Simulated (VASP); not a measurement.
# La3NO2 (P-3m1) in VASP: a series of runs, part 2 of 2

VASP 6.6.1.

### Step 3. Single point, PBE

File INCAR:

```
SYSTEM = La3NO2
  PREC = Accurate
  ENCUT = 600
  EDIFF = 1E-6
  ISMEAR = 0
  SIGMA = 0.1
  LREAL = .FALSE.
  LASPH = .TRUE.
  NELM = 200
  ALGO = Normal
  ISIF = 2
  LWAVE = .FALSE.
  LCHARG = .FALSE.
  GGA = PE
  NBANDS = 34
  GGA_COMPAT = .FALSE.
  LMAXMIX = 6
```

File KPOINTS:

```
Automatic mesh
0
G
  6 6 2
  0 0 0
```

File POSCAR:

```
La3NO2
1.0
    3.6964169621      0.0000000000      0.0000000000
   -1.8482084810      3.2011909921      0.0000000000
    0.0000000000      0.0000000000      8.9892256179
La N O
3 1 2
Direct
    0.3333333333      0.6666666667      0.1646219237
    0.6666666667      0.3333333333      0.8353780763
    0.0000000000      0.0000000000      0.5000000000
    0.0000000000      0.0000000000      0.0000000000
    0.3333333333      0.6666666667      0.6610127573
    0.6666666667      0.3333333333      0.3389872427
```

Potentials or basis: VASP PAW PBE potentials, release 64 (La, N, O).

Command:

```console
> cat potpaw_PBE.64/La/POTCAR potpaw_PBE.64/N/POTCAR potpaw_PBE.64/O/POTCAR > POTCAR
> mpirun -np 1 vasp_std > vasp.out
```

OUTCAR:

```text
SYSTEM = La3NO2
   PREC = Accurate
   ENCUT = 600
   EDIFF = 1E-6
   ISMEAR = 0
   LREAL = .FALSE.
   LASPH = .TRUE.
   NELM = 200
   ISIF = 2
   GGA = PE

 ion  position               nearest neighbor table
   1  0.333  0.667  0.165-   4 2.60   4 2.60   4 2.60   6 2.65   6 2.65   6 2.65   2 3.65   2 3.65
                             2 3.65
   2  0.667  0.333  0.835-   4 2.60   4 2.60   4 2.60   5 2.65   5 2.65   5 2.65   1 3.65   1 3.65
                             1 3.65
   3  0.000  0.000  0.500-   5 2.58   6 2.58   5 2.58   6 2.58   6 2.58   5 2.58
   4  0.000  0.000  0.000-   1 2.60   2 2.60   1 2.60   2 2.60   2 2.60   1 2.60
   5  0.333  0.667  0.661-   3 2.58   3 2.58   3 2.58   2 2.65   2 2.65   2 2.65
   6  0.667  0.333  0.339-   3 2.58   3 2.58   3 2.58   1 2.65   1 2.65   1 2.65

  LATTYP: Found a hexagonal cell.
 ALAT       =     3.6964169621
 C/A-ratio  =     2.4318754378

  Lattice vectors:

 A1 = (   3.6964169621,   0.0000000000,   0.0000000000)
 A2 = (  -1.8482084810,   3.2011909921,   0.0000000000)
 A3 = (   0.0000000000,   0.0000000000,   8.9892256179)

Analysis of symmetry for initial positions (statically):
[... 176 lines left out ...]
 Fermi energy:         9.9653183571

 k-point     1 :       0.0000    0.0000    0.0000
  band No.  band energies     occupation
      1     -22.9888      2.00000
      2     -22.5185      2.00000
      3     -22.3940      2.00000
      4      -9.9564      2.00000
      5      -9.2644      2.00000
      6      -6.8463      2.00000
[... 507 lines left out ...]
     33      12.1293      0.00000
     34      12.2551      0.00000

------------------------ aborting loop because EDIFF is reached ----------------------------------------

  FORCE on cell =-STRESS in cart. coord.  units (eV):
  Direction    XX          YY          ZZ          XY          YZ          ZX
  --------------------------------------------------------------------------------------
  -------------------------------------------------------------------------------------
  Total       -0.5159573     -0.5159573     -0.8421341     -0.0000000      0.0000000      0.0000000
  in kB       -7.7715842     -7.7715842    -12.6846067     -0.0000000      0.0000000      0.0000000
  external PRESSURE =      -9.4092584 kB  Pullay stress =       0.0000000 kB

 VOLUME and BASIS-vectors are now :
 -----------------------------------------------------------------------------
  energy-cutoff  :      600.00
  volume of cell :      106.37
      direct lattice vectors                 reciprocal lattice vectors
     3.696416962  0.000000000  0.000000000     0.270532251  0.156191868  0.000000000
    -1.848208481  3.201190992  0.000000000     0.000000000  0.312383735  0.000000000
     0.000000000  0.000000000  8.989225618     0.000000000  0.000000000  0.111244288

 POSITION                                       TOTAL-FORCE (eV/Angst)
 -----------------------------------------------------------------------------------
     -0.00000      2.13413      1.47982        -0.000000      0.000000     -0.123678
      1.84821      1.06706      7.50940         0.000000      0.000000      0.123678
      0.00000      0.00000      4.49461         0.000000      0.000000      0.000000
      0.00000      0.00000      0.00000         0.000000      0.000000      0.000000
     -0.00000      2.13413      5.94199        -0.000000     -0.000000     -0.103849
      1.84821      1.06706      3.04723         0.000000      0.000000      0.103849
 -----------------------------------------------------------------------------------
    total drift:                               -0.000000      0.000000      0.000000

  FREE ENERGIE OF THE ION-ELECTRON SYSTEM (eV)
  ---------------------------------------------------
  free  energy   TOTEN  =       -47.3162506904 eV

  energy  without entropy=      -47.3028631750  energy(sigma->0) =      -47.30955693
```

stdout:

```text
POSCAR found type information on POSCAR LaN O
 POSCAR found :  3 types and       6 ions
 scaLAPACK will be used
 LDA part: xc-table for (Slater+PW92), standard interpolation
 POSCAR, INCAR and KPOINTS ok, starting setup
 FFT: planning ... GRIDC
 FFT: planning ... GRID_SOFT
 FFT: planning ... GRID
 WAVECAR not read
 entering main loop
```

Wall time 98 s (1 thread of Intel Xeon (Emerald Rapids), shared host); peak memory 0.28 GiB.

Results:

| Property | Result |
| --- | --- |
| Free energy | -47.3163 eV |
| Pressure | -0.9 GPa |
| Largest force | 0.124 eV/Å |
| Band gap on the k mesh | zero (bands 25 and 26 overlap by 1.79 eV) |

Forces on the atoms (eV/Å):
```
La   0.000  0.000 -0.124
La   0.000  0.000  0.124
La   0.000  0.000  0.000
N    0.000  0.000  0.000
O    0.000  0.000 -0.104
O    0.000  0.000  0.104
```

Stress tensor (GPa, compression positive):
```
-0.78  0.00  0.00
 0.00 -0.78  0.00
 0.00  0.00 -1.27
```

Caveat: spin-orbit coupling is left out, which moves the levels of the heavy elements.
